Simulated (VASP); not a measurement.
A run of VASP 6.6.1 is set up as follows.

Contents of INCAR:

```
SYSTEM = Mg
PREC = Accurate
ENCUT = 600
EDIFF = 1E-6
ISMEAR = -1
SIGMA = 0.03
LREAL = .False.
LASPH = .True.
NELM = 120
ALGO = Normal
ISIF = 2
LWAVE = .False.
LCHARG = .False.
GGA = CA
NBANDS = 7
GGA_COMPAT = .False.
```

KPOINTS

```
Automatic mesh
0
Gamma
  16 16 16
  0 0 0
```

File POSCAR:

```
Mg
1.0
    0.0000000000      2.2442560000      2.1993708800
    2.2442560000      0.0000000000      2.1993708800
    2.2442560000      2.2442560000      0.0000000000
Mg
1
Direct
    0.0000000000      0.0000000000      0.0000000000
```

Potentials or basis: VASP PAW LDA potentials, release 64 (Mg).

Run with:

```bash
$ cat potpaw_LDA.64/Mg/POTCAR > POTCAR
$ mpirun -np 1 vasp_std > vasp.out
```

Estimate the pressure.

-1.0 GPa.

Estimate the band gap on the k mesh.

zero (bands 1 and 2 overlap by 2.75 eV).

Stress tensor (GPa, compression positive):
```
-0.89  0.00  0.00
 0.00 -0.89  0.00
 0.00  0.00 -1.16
```

Caveat: the cell differs from its parent crystal (zz strain of -2 %).

The LDA single point behind this took 47 s of wall time on one MPI rank of Intel Xeon (Emerald Rapids). The host was shared with other jobs, which can slow a run.
